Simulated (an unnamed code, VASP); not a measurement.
MgB2: VASP beside the unnamed code

INCAR

```
ALGO = Normal ; EDIFF = 1E-6
ENCUT = 600 ; GGA = PE
GGA_COMPAT = F ; ISIF = 2
ISMEAR = 0 ; LASPH = T
LCHARG = T ; LELF = T
LREAL = F ; LVHAR = T
LWAVE = F ; NBANDS = 17
NELM = 120 ; PREC = Accurate
SIGMA = 0.1
```

File KPOINTS:

```
k-points
0
Gamma
  6 6 6
```

The input POSCAR:

```
MgB2
1.0
    0.0000000000      3.1800491300      3.1800491300
    3.1800491300      0.0000000000      3.1800491300
    3.1800491300      3.1800491300      0.0000000000
Mg B
2 4
Direct
    0.0000000000      0.0000000000      0.0000000000
    0.2500000000      0.2500000000      0.2500000000
    0.6250000000      0.1250000000      0.6250000000
    0.6250000000      0.6250000000      0.1250000000
    0.1250000000      0.6250000000      0.6250000000
    0.6250000000      0.6250000000      0.6250000000
```

Input for the unnamed code:

```yaml
crystal:
  lattice:
    - [0.0, 3.18004913, 3.18004913]
    - [3.18004913, 0.0, 3.18004913]
    - [3.18004913, 3.18004913, 0.0]
  atoms:
    - { symbol: Mg, position: [0.0, 0.0, 0.0] }
    - { symbol: Mg, position: [0.25, 0.25, 0.25] }
    - { symbol: B, position: [0.625, 0.125, 0.625] }
    - { symbol: B, position: [0.625, 0.625, 0.125] }
    - { symbol: B, position: [0.125, 0.625, 0.625] }
    - { symbol: B, position: [0.625, 0.625, 0.625] }
basis:
  ecutwfc: 420
kpoints:
  mp_grid: { grid: [6, 6, 6] }
hamiltonian:
  xc: pbe
scf:
  occupations: { method: gaussian, width: 0.1 }
  lower_state_search: "off"
output:
  forces: true
  stress: true
  eigenvalues: true
```

Change from the starting cell: species swapped into the MgCu2 type (Fd-3m, No. 227).

Alike in both runs: task single point; functional PBE; k mesh 6 × 6 × 6; occupations gaussian, width 0.1 eV; no spin polarisation.

```csv
,VASP,unnamed code
version,VASP 6.6.1,unnamed code
potentials or method,"VASP PAW PBE potentials, release 64 (Mg, B)","scalar-relativistic, plane waves, PAW"
plane-wave cutoff (eV),600,420
valence electrons in the cell,16,32
```

The unnamed code gave:

* gap on the k mesh at the Fermi level (eV): none
* pressure (GPa): -18.9

Question: What did VASP give for the same quantities?

Answer: gap on the k mesh at the Fermi level (eV): none; pressure (GPa): -19.1.

A gap of «none» marks a metal or a gap that the smearing closes. VASP's potentials hold 16 valence electrons a cell and the unnamed code's 32, so a difference there can come from the potentials and not from the codes.

Cost of the runs:

- unnamed code: 1.1 s of wall time on 1 thread of an Arm Neoverse V2, started by `dft run input.yaml --threads 1 --pin off --max-ram 2048MiB --backend cpu --events-out ev --progress --plain --runs-dir out`.

Each run was timed once on a host shared with other jobs, which can slow it. A time includes anything else that the run computed. The unnamed code was a development build.
